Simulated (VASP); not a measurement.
# Si15GeC15 (a cell with a defect) in VASP: single point with PBE

Aim: the single point of Si15GeC15 (a cell with a defect) with PBE.

All numbers are computed with VASP 6.6.1; they aren't measurements. Logs are shortened: lines on timing, memory, paths and dates and some standing lists are left out, and cuts for length are marked.

## (1) The cell of the first run

The cell holds a defect, 31 atoms: a = 6.188 Å, b = 6.188 Å, c = 10.129 Å, α = 90.00°, β = 90.00°, γ = 120.00°.

## (2) Single point, PBE

The input, INCAR:

```
PREC = Accurate
ENCUT = 520
EDIFF = 1E-6
ISMEAR = -1
SIGMA = 0.01
LREAL = Auto
LASPH = True
NELM = 120
ALGO = Normal
ISIF = 2
LWAVE = False
LCHARG = True
GGA = PE
LELF = True
LVHAR = True
NBANDS = 88
NELECT = 132.0
GGA_COMPAT = False
```

The input, KPOINTS:

```
Automatic mesh
0
Gamma
  1 1 1
  0.25 0.25 0.25
```

The input, POSCAR:

```
Si15GeC15
1.0
    6.1879230300      0.0000000600      0.0000000000
   -3.0939615600      5.3588985100      0.0000000000
    0.0000000000      0.0000000000     10.1287833600
Si Ge C
15 1 15
Direct
    0.3340230242      0.1640404233      0.9396306211
   -0.0042240932     -0.0029646017      0.6877364983
    0.0048437284      0.0016311187      0.1854638344
    0.3342051648      0.6654587642      0.9391833809
    0.1630270312      0.8353907024      0.4347153892
   -0.0027453735      0.4964951277      0.6894455881
    0.0043324669      0.5041297190      0.1862520831
    0.8351776423      0.1660686330      0.9374547428
    0.6715917957      0.3303843050      0.4325892700
    0.5036923102     -0.0015312905      0.6890071346
    0.4964678078      0.0008831983      0.1850700063
    0.8366540032      0.6669816462      0.9385815317
    0.6922075791      0.8829767814      0.4268914485
    0.4968958321      0.4937372793      0.7092766964
    0.5026333948      0.5009363332      0.1839218921
    0.1877528570      0.3437684041      0.4390155107
    0.3305695171      0.1577413677      0.7479414586
    0.1714066140      0.3366508969      0.2458954754
    0.0008092666      0.0006831628     -0.0002308273
    0.3312047835      0.6632353596      0.7480123457
    0.1667282846      0.8355730159      0.2497196267
    0.0000931794      0.5112528246      0.5042011285
    0.0006046931      0.4996674214     -0.0005030219
    0.8344802294      0.1643050243      0.7498663689
    0.6687281046      0.3372084686      0.2489542831
    0.4952737802     -0.0022808847      0.5014586471
    0.5015241302     -0.0006206555     -0.0005223727
    0.8353339606      0.6657155278      0.7487740364
    0.6661288120      0.8344488987      0.2481337502
    0.9978855345      0.9953610672      0.5022591381
    0.5024498613      0.5004328716     -0.0014865556
```

Potentials or basis: VASP PAW PBE potentials, release 64 (Si, Ge_d, C).

Run with:

```bash
> cat potpaw_PBE.64/Si/POTCAR potpaw_PBE.64/Ge_d/POTCAR potpaw_PBE.64/C/POTCAR > POTCAR
> mpirun -np 1 vasp_std > vasp.out
```

OUTCAR:

```text
PREC = Accurate
   ENCUT = 520
   EDIFF = 1E-6
   ISMEAR = -1
   LREAL = Auto
   LASPH = True
   NELM = 120
   ISIF = 2
   GGA = PE
   NELECT = 132.0

 ion  position               nearest neighbor table
   1  0.334  0.164  0.940-  27 1.88  19 1.89  31 1.90  17 1.94  14 2.93  11 3.04   3 3.05  15 3.06
                            12 3.08   4 3.09   8 3.09   8 3.09   4 3.10  10 3.11  12 3.11   2 3.13
   2  0.996  0.997  0.688-  24 1.87  30 1.88  28 1.88  17 1.90  10 3.05   8 3.09   6 3.09  14 3.10
                            12 3.10   6 3.10  14 3.11   5 3.11  13 3.11   1 3.13  10 3.14
   3  0.005  0.002  0.185-  21 1.87  19 1.88  18 1.90  29 1.92  13 2.97  11 3.04   1 3.05   5 3.07
                             7 3.08  12 3.08   8 3.08  15 3.09  15 3.10   7 3.11  11 3.14
   4  0.334  0.665  0.939-  31 1.88  23 1.89  27 1.89  20 1.94  14 2.94  15 3.05   7 3.06  11 3.07
                            12 3.08   1 3.09   8 3.09   8 3.10  10 3.10   1 3.10  12 3.10   6 3.11
   5  0.163  0.835  0.435-  30 1.87  21 1.87  22 1.87  26 1.90   3 3.07  13 3.07   7 3.08   9 3.08
                            11 3.10   9 3.11   2 3.11  13 3.14
   6  0.997  0.496  0.689-  28 1.87  22 1.88  24 1.88  20 1.89  10 3.07   8 3.07  12 3.08   2 3.09
                            14 3.09   2 3.10  14 3.11   4 3.11  10 3.12   9 3.13
   7  0.004  0.504  0.186-  21 1.89  23 1.89  18 1.89  25 1.91  11 3.06   4 3.06   9 3.07  12 3.07
                             3 3.08   5 3.08  15 3.09  15 3.09   8 3.10   3 3.11  11 3.13
   8  0.835  0.166  0.937-  19 1.88  23 1.89  27 1.90  24 1.90   6 3.07  10 3.08   3 3.08   2 3.09
                             4 3.09  12 3.09   1 3.09   1 3.09  12 3.10  11 3.10   4 3.10   7 3.10
   9  0.672  0.330  0.433-  25 1.86  22 1.91  26 1.92  13 2.84   7 3.07  11 3.07   5 3.08   5 3.11
                            15 3.11   6 3.13  10 3.15
  10  0.504  0.998  0.689-  24 1.88  17 1.88  20 1.89  26 1.90   2 3.05   6 3.07   8 3.08  14 3.09
                             4 3.10  14 3.11   1 3.11   6 3.12  13 3.12   2 3.14   9 3.15
  11  0.496  0.001  0.185-  27 1.88  21 1.88  29 1.91  25 1.92  13 2.98   1 3.04   3 3.04   7 3.06
                             9 3.07   4 3.07  15 3.08   8 3.10   5 3.10  15 3.11   7 3.13   3 3.14
  12  0.837  0.667  0.939-  23 1.88  31 1.89  19 1.89  28 1.92  14 2.95  15 3.06   7 3.07   1 3.08
                             3 3.08   4 3.08   6 3.08   8 3.09   8 3.10   2 3.10   4 3.10   1 3.11
  13  0.692  0.883  0.427-  30 1.82  29 1.83  26 1.85   9 2.84  16 2.97   3 2.97  11 2.98   5 3.07
                             2 3.11  10 3.12   5 3.14
  14  0.497  0.494  0.709-  20 1.84  17 1.84  28 1.86   1 2.93   4 2.94  12 2.95  10 3.09   6 3.09
                             2 3.10   6 3.11   2 3.11  10 3.11
  15  0.503  0.501  0.184-  31 1.88  18 1.88  25 1.89  29 1.90   4 3.05  12 3.06   1 3.06  11 3.08
                             3 3.09   7 3.09   7 3.09   3 3.10   9 3.11  11 3.11
  16  0.188  0.344  0.439-  18 1.96  30 1.98  22 2.02  13 2.97
  17  0.331  0.158  0.748-  14 1.84  10 1.88   2 1.90   1 1.94
  18  0.171  0.337  0.246-  15 1.88   7 1.89   3 1.90  16 1.96
  19  0.001  0.001  1.000-   3 1.88   8 1.88   1 1.89  12 1.89
  20  0.331  0.663  0.748-  14 1.84   6 1.89  10 1.89   4 1.94
  21  0.167  0.836  0.250-   5 1.87   3 1.87  11 1.88   7 1.89
[... 205 lines left out ...]
     AMIX     =   0.40;   BMIX     =  1.00
     AMIX_MAG =   1.60;   BMIX_MAG =  1.00
  volume/ion in A,a.u.               =      10.83        73.12
  Fermi-wavevector in a.u.,A,eV,Ry     =   1.199150  2.266065 19.564648  1.437961
  Thomas-Fermi vector in A             =   2.335020
   LORBIT       =      0    0 simple, 1 ext, 2 COOP (PROOUT), +10 PAW based schemes
   GGA     = PE    functional components
   LHFCALC =     F    Hartree Fock is set to
   AEXX    =    0.0000 exact exchange contribution
   IVDW    =     0    specifies the selected vdW correction
   LEPSILON=     F    determine dielectric tensor
   LRPA    =     F    only Hartree local field effects (RPA)
 non-spin polarized calculation
  energy-cutoff  :      520.00
  volume of cell :      335.88
 maximum number of plane-waves:      9024
 NGX is ok and might be reduce to    48
   NGX = 23   NGY = 23   NGZ = 37

 number of electron     131.9999986 magnetization

 Free energy of the ion-electron system (eV)
  ---------------------------------------------------
  ext. energy  EPLUGINS =         0.00000000
  ---------------------------------------------------
  free energy    TOTEN  =      -248.70364799 eV

  energy without entropy =     -248.70364799  energy(sigma->0) =     -248.70364799

 E-fermi :   7.3769     XC(G=0): -11.1907

 val. band max:        7.0567836564   @ k =   0.5000  -0.2500   0.2500
 cond. band min:       8.5715537188   @ k =   0.5000  -0.2500   0.2500
 fundamental gap:      1.5147700624
 Fermi energy:         7.3769096159

 k-point     1 :       0.2500    0.2500    0.2500
  band No.  band energies     occupation
      1     -16.3062      2.00000
      2     -16.2874      2.00000
      3     -16.2710      2.00000
      4     -16.2238      2.00000
      5     -16.2086      2.00000
      6      -6.6915      2.00000
[... 475 lines left out ...]
     77      13.1712      0.00000
     78      13.3008      0.00000
 [bands above 78 left out]

------------------------ aborting loop because EDIFF is reached ----------------------------------------

  FORCE on cell =-STRESS in cart. coord.  units (eV):
  Direction    XX          YY          ZZ          XY          YZ          ZX
  --------------------------------------------------------------------------------------
  -------------------------------------------------------------------------------------
  Total      -26.1644057    -22.8331731    -14.7327475     -2.2819197     -1.5890425     -1.0186207
  in kB     -124.8083775   -108.9178680    -70.2775490    -10.8851201     -7.5799854     -4.8589827
  external PRESSURE =    -101.3345982 kB  Pullay stress =       0.0000000 kB

 VOLUME and BASIS-vectors are now :
 -----------------------------------------------------------------------------
  energy-cutoff  :      520.00
  volume of cell :      335.88
      direct lattice vectors                 reciprocal lattice vectors
     6.187923030  0.000000060  0.000000000     0.161605112  0.093302757  0.000000000
    -3.093961560  5.358898510  0.000000000    -0.000000002  0.186605511  0.000000000
     0.000000000  0.000000000 10.128783360     0.000000000  0.000000000  0.098728541

 POSITION                                       TOTAL-FORCE (eV/Angst)
 -----------------------------------------------------------------------------------
      1.55937      0.87908      9.51731        -0.102623      0.052816     -0.136672
      3.07700      5.34301      6.96593         0.130997      0.065872      0.219335
      0.02493      0.00874      1.87852        -0.136121     -0.027303     -0.077483
      0.00913      3.56613      9.51279        -0.115136      0.056550     -0.019444
     -1.57587      4.47677      4.40314         0.380012     -0.198820      0.014205
      4.63480      2.66067      6.98325         0.094269     -0.057306     -0.112983
[... 23 lines left out ...]
      3.09523      5.33404      5.08727         0.297940     -0.181563      0.244451
      1.56080      2.68177     10.11373         0.085323     -0.073687      0.015429
 -----------------------------------------------------------------------------------
    total drift:                               -0.024454      0.007462      0.018920

  FREE ENERGIE OF THE ION-ELECTRON SYSTEM (eV)
  ---------------------------------------------------
  free  energy   TOTEN  =      -248.7036479916 eV

  energy  without entropy=     -248.7036479916  energy(sigma->0) =     -248.70364799
```

OSZICAR:

```text
N       E                     dE             d eps       ncg     rms          rms(c)
DAV:   1     0.726440087706E+03    0.72644E+03   -0.57179E+04  1376   0.177E+03
DAV:   2    -0.135995165781E+03   -0.86244E+03   -0.79433E+03  1288   0.532E+02
DAV:   3    -0.266732324992E+03   -0.13074E+03   -0.12859E+03  1192   0.127E+02
DAV:   4    -0.274891512950E+03   -0.81592E+01   -0.81130E+01  1344   0.372E+01
DAV:   5    -0.275212327392E+03   -0.32081E+00   -0.32030E+00  1344   0.660E+00    0.331E+01
DAV:   6    -0.249230041775E+03    0.25982E+02   -0.82381E+01  1336   0.247E+01    0.146E+01
DAV:   7    -0.248824279186E+03    0.40576E+00   -0.91019E+00  1464   0.866E+00    0.647E+00
DAV:   8    -0.248721382540E+03    0.10290E+00   -0.84644E-01  1488   0.310E+00    0.236E+00
DAV:   9    -0.248702145480E+03    0.19237E-01   -0.11406E-01  1248   0.111E+00    0.398E-01
DAV:  10    -0.248703064629E+03   -0.91915E-03   -0.11776E-02  1336   0.400E-01    0.262E-01
DAV:  11    -0.248703612243E+03   -0.54761E-03   -0.12642E-03  1248   0.135E-01    0.741E-02
DAV:  12    -0.248703628716E+03   -0.16473E-04   -0.19898E-04  1344   0.578E-02    0.375E-02
DAV:  13    -0.248703648748E+03   -0.20032E-04   -0.95757E-05  1288   0.324E-02    0.128E-02
DAV:  14    -0.248703647529E+03    0.12187E-05   -0.10475E-05  1344   0.131E-02    0.551E-03
DAV:  15    -0.248703647992E+03   -0.46235E-06   -0.44638E-06  1168   0.648E-03
   1 F= -.24870365E+03 E0= -.24870365E+03  d E =-.348627E-14
```

stdout:

```text
POSCAR found type information on POSCAR SiGeC
 POSCAR found :  3 types and      31 ions
 scaLAPACK will be used
 LDA part: xc-table for (Slater+PW92), standard interpolation
 POSCAR, INCAR and KPOINTS ok, starting setup
 FFT: planning ... GRIDC
 FFT: planning ... GRID_SOFT
 FFT: planning ... GRID
 WAVECAR not read
 entering main loop
 the old and the new charge density differ
 old charge density:   134.00000 new  132.00000
    0.331E+01
```

Run time: 6.7 min. Hardware: 1 thread of Intel Xeon 8481C, shared host; peak memory 0.47 GiB.

What came out:

```yaml
Free_energy: -248.7036 eV
Largest_force: 0.495 eV/Å
```

Forces on the atoms (eV/Å):
```
Si  -0.103  0.053 -0.137
Si   0.131  0.066  0.219
Si  -0.136 -0.027 -0.077
Si  -0.115  0.057 -0.019
Si   0.380 -0.199  0.014
Si   0.094 -0.057 -0.113
Si  -0.068  0.103 -0.042
Si  -0.098  0.056  0.001
Si   0.353 -0.152  0.182
Si   0.036 -0.084 -0.098
Si   0.019 -0.010  0.069
Si  -0.140  0.076  0.111
Si  -0.316 -0.351 -0.150
Si   0.139  0.006 -0.009
Si  -0.121  0.108 -0.018
Ge  -0.074  0.383 -0.019
C   -0.143  0.035  0.087
C    0.127  0.019 -0.095
C    0.086 -0.112 -0.051
C   -0.111  0.256  0.023
C    0.120 -0.071  0.002
C   -0.290 -0.232 -0.230
C    0.108 -0.080  0.054
C   -0.159  0.077  0.009
C   -0.034 -0.137  0.113
C   -0.122  0.421 -0.033
C    0.060  0.013 -0.008
C   -0.189 -0.049 -0.058
C    0.182  0.090  0.013
C    0.298 -0.182  0.244
C    0.085 -0.074  0.015
```

Caveat: the k points lie up to 0.59 Å⁻¹ apart; the cell carries a net charge on a neutralising background, which shifts energy and pressure; the cell is charged against a uniform background, so pressure and absolute levels hang on convention.
